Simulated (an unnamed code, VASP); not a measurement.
## Two plane-wave programs on Mg3ZnTe4

```
CELL_PARAMETERS angstrom
4.53752 0.00000 0.00000
-2.26876 3.92961 0.00000
0.00000 0.00000 14.91083
ATOMIC_POSITIONS crystal
Mg 0.33333 0.66667 0.00492
Mg 0.33333 0.66667 0.49544
Mg 0.66667 0.33333 0.75029
Zn 0.66667 0.33333 0.25038
Te 0.33333 0.66667 0.19476
Te 0.33333 0.66667 0.68450
Te 0.66667 0.33333 0.43050
Te 0.66667 0.33333 0.93922
```

Alike in both runs: functional PBE; k mesh 6 × 6 × 2; occupations gaussian, width 0.02 eV; no spin polarisation.

The unnamed code relaxed the structure, and its values are those at the end. VASP's run is a single point on that final structure, the one shown.

|  | VASP | unnamed code |
| --- | --- | --- |
| version | VASP 6.6.1 | unnamed code |
| potentials or method | VASP PAW PBE potentials, release 64 (Mg, Zn, Te) | scalar-relativistic, plane waves, PAW |
| plane-wave cutoff (eV) | 520 | 420 |
| valence electrons in the cell | 42 | 106 |

The unnamed code gave:

| Item | Value |
| --- | --- |
| gap on the k mesh at the Fermi level (eV) | 1.48 |
| least direct gap on the mesh (eV) | 1.48 |
| pressure (GPa) | 0.0 |
| rms of the force components (eV/Å) | 0.000 |

Question: What did VASP give for the same quantities?

Answer: gap on the k mesh at the Fermi level (eV): 1.47; least direct gap on the mesh (eV): 1.47; pressure (GPa): 0.0; rms of the force components (eV/Å): 0.003.

The functional is the same, so the differences come from potentials, cutoffs and numerics. VASP's potentials hold 42 valence electrons a cell and the unnamed code's 106, so a difference there can come from the potentials and not from the codes.

Neither program's run includes spin-orbit coupling.

Run times:

|  | unnamed code | VASP |
| --- | --- | --- |
| wall time | 52 s | not given |
| run on | 1 thread | 1 core |
| processor | Intel Xeon 6975P-C (Granite Rapids) | Intel Xeon Platinum 8488C (Sapphire Rapids) |
| launch command | `dft run input.yaml --threads 1 --pin off --max-ram 2560MiB --backend cpu --events-out ev --progress --plain --runs-dir out` | `mpirun -np 1 vasp_std > vasp.out` |

Each time is that of a single run on a host shared with other jobs, which can slow it. The unnamed code's time covers its whole relaxation, of 5 steps. The unnamed code was a development build.
